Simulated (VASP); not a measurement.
A run of VASP 6.6.1:

The input INCAR:

```
SYSTEM = Na2H
ALGO = Normal
EDIFF = 1E-7
EDIFFG = -0.04
ENCUT = 1130
GGA = PE
GGA_COMPAT = .FALSE.
IBRION = 2
ISIF = 3
ISMEAR = 0
LASPH = .TRUE.
LCHARG = .FALSE.
LREAL = .FALSE.
LWAVE = .FALSE.
NELM = 120
NELMIN = 4
NSW = 90
PREC = Accurate
SIGMA = 0.1
```

File KPOINTS:

```
k-points
0
G
  6 6 6
  0 0 0
```

The input POSCAR:

```
Na2H
1.0
    0.0000000000      2.6312190100      3.1647449500
    2.3829827300      0.0000000000      3.1647449500
    2.3829827300      2.6312190100      0.0000000000
Na H
2 1
Direct
    0.5167313900      0.9832686100      0.9832686100
    0.9832686100      0.5167313900      0.5167313900
    0.0000000000      0.0000000000      0.0000000000
```

Potentials or basis: VASP PAW PBE potentials, release 64 (Na_sv, H).

Run with:

```console
$ cat potpaw_PBE.64/Na_sv/POTCAR potpaw_PBE.64/H/POTCAR > POTCAR
$ mpirun -np 1 vasp_std > vasp.out
```

Hardware: 1 thread of Intel(R) Xeon(R) Platinum 8259CL CPU @ 2.50GHz (Skylake/Cascade Lake), on a shared host.

**Question.** How long does it take, and how much memory?

**Answer.** Wall time 17 min on 1 thread of Intel(R) Xeon(R) Platinum 8259CL CPU @ 2.50GHz (Skylake/Cascade Lake) (shared host), peak memory 0.32 GiB. Counts: scf iterations 111, k points 46, ion steps 11.
